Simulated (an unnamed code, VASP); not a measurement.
## One calculation of Ge5I3, two programs

INCAR

```
PREC     = Accurate       # precision mode
ENCUT    = 600            # plane-wave cutoff, eV
EDIFF    = 1E-6           # SCF threshold, eV
ISMEAR   = 0              # smearing method
SIGMA    = 0.1            # smearing width, eV
LREAL    = False          # projectors in reciprocal space
LASPH    = True           # aspherical terms in the spheres
NELM     = 100            # most SCF steps
ALGO     = Normal         # electronic algorithm
ISIF     = 3              # what is computed and relaxed
LWAVE    = False          # write WAVECAR
LCHARG   = False          # write CHGCAR
GGA      = PE             # functional
IBRION   = 2              # ionic algorithm
NSW      = 90             # ionic steps
EDIFFG   = -0.04          # ionic threshold
```

File KPOINTS:

```
Automatic mesh
0
Gamma
  3 3 4
```

Contents of POSCAR:

```
Ge5I3
1.0
    7.2244137300      0.0000000000      0.0000000000
   -3.6122068700      6.2565258200      0.0000000000
    0.0000000000      0.0000000000      5.6665356200
Ge I
5 3
Direct
    0.3333333300      0.6666666700      0.0000000000
    0.6666666700      0.3333333300      0.0000000000
    0.3333333300      0.6666666700      0.5000000000
    0.6666666700      0.3333333300      0.5000000000
    0.0000000000      0.0000000000      0.5000000000
    0.5000000000      0.0000000000      0.0000000000
    0.0000000000      0.5000000000      0.0000000000
    0.5000000000      0.5000000000      0.0000000000
```

Input for the unnamed code:

```yaml
crystal:
  lattice:
    - [7.22441373, 0.0, 0.0]
    - [-3.61220687, 6.25652582, 0.0]
    - [0.0, 0.0, 5.66653562]
  atoms:
    - { symbol: Ge, position: [0.33333333, 0.66666667, 0.0] }
    - { symbol: Ge, position: [0.66666667, 0.33333333, 0.0] }
    - { symbol: Ge, position: [0.33333333, 0.66666667, 0.5] }
    - { symbol: Ge, position: [0.66666667, 0.33333333, 0.5] }
    - { symbol: Ge, position: [0.0, 0.0, 0.5] }
    - { symbol: I, position: [0.5, 0.0, 0.0] }
    - { symbol: I, position: [0.0, 0.5, 0.0] }
    - { symbol: I, position: [0.5, 0.5, 0.0] }
basis:
  ecutwfc: 420
kpoints:
  mp_grid: { grid: [3, 3, 4] }
hamiltonian:
  xc: pbe
scf:
  occupations: { method: gaussian, width: 0.1 }
  lower_state_search: "off"
output:
  forces: true
  stress: true
  eigenvalues: true
relax:
  adjacent_minimum: "off"
  f_tol: 0.04
  max_steps: 70
  cell: { stress_tol: 0.4 }
```

Alike in both runs: task relaxation of cell and atoms; functional PBE; k mesh 3 × 3 × 4; occupations gaussian, width 0.1 eV; no spin polarisation.

```csv
,VASP,unnamed code
version,VASP 6.6.1,unnamed code
potentials or method,"VASP PAW PBE potentials, release 64 (Ge_d, I), cutoff 600 eV","scalar-relativistic, plane waves, PAW"
valence electrons in the cell,91,121
```

```tsv
	VASP	unnamed code	unnamed code less VASP
gap on the k mesh at the Fermi level, each at its own relaxed structure (eV)	none	none	-
relaxed volume (Å³/atom)	56.66	56.52	-0.139
relaxed cell length with the largest relative difference (Å)	5.210	5.182	-0.0273
```

A gap of «none» marks a metal or a gap that the smearing closes. VASP's potentials hold 91 valence electrons a cell and the unnamed code's 121, so a difference there can come from the potentials and not from the codes.

Spin-orbit coupling is off throughout. Noted on VASP's run: the volume moved by over 15 %.

Time and hardware:

|  | unnamed code | VASP |
| --- | --- | --- |
| wall time | 175 s | not given |
| run on | 1 thread | 1 core |
| processor | Intel Xeon 6975P-C (Granite Rapids) | Intel Xeon 8259CL |
| launch command | `dft run input.yaml --threads 1 --pin off --max-ram 2560MiB --backend cpu --events-out ev --progress --plain --runs-dir out` | `mpirun -np 1 vasp_std > vasp.out` |

Each run was timed once on a shared host, so it is rough. The unnamed code's time covers its whole relaxation, of 12 steps. The unnamed code was a development build. These times show the scale of the cost.
